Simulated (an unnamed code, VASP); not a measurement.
Two plane-wave programs on B

```
B
1.0
     2.42040    1.39742    4.13110
    -2.42040    1.39742    4.13110
     0.00000   -2.79484    4.13110
B
12
Cartesian
  -1.5583 0.8997 2.7895
  0.0000 -1.7994 2.7895
  1.5583 0.8997 2.7895
  -1.5583 -0.8997 9.6038
  1.5583 -0.8997 9.6038
  0.0000 1.7994 9.6038
  -0.9888 0.5709 4.4325
  0.0000 -1.1417 4.4325
  0.9888 0.5709 4.4325
  -0.9888 -0.5709 7.9609
  0.9888 -0.5709 7.9609
  0.0000 1.1417 7.9609
```

Alike in both runs: functional LDA; k mesh 9 × 9 × 9; occupations gaussian, width 0.02 eV; no spin polarisation.

The unnamed code relaxed the structure, and its values are those at the end. VASP's run is a single point on that final structure, the one shown.

```csv
,VASP,unnamed code
version,VASP 6.6.1,unnamed code
potentials or method,"VASP PAW LDA potentials, release 64 (B), cutoff 520 eV","scalar-relativistic, plane waves, PAW"
valence electrons in the cell,36,36
```

```csv
,VASP,unnamed code,unnamed code less VASP
gap on the k mesh at the Fermi level (eV),1.38,1.39,+0.002
least direct gap on the mesh (eV),1.72,1.72,+0.003
pressure (GPa),0.4,0.0,-0.36
rms of the force components (eV/Å),0.010,0.000,-0.0093
```

LDA's correlation is that of Perdew and Zunger in VASP and of Perdew and Wang (1992) in the unnamed code.

Cost of the runs:

- unnamed code: 11 s of wall time on 8 threads of an Intel Xeon 6975P-C (Granite Rapids), started by `dft run input.yaml --threads 8 --pin off --max-ram 20480MiB --backend cpu --events-out ev --progress --plain --runs-dir out`.

Each time is that of a single run on a shared host, so it is rough. The unnamed code's time covers its whole relaxation, of 8 steps. The unnamed code was a development build. These times show the scale of the cost.
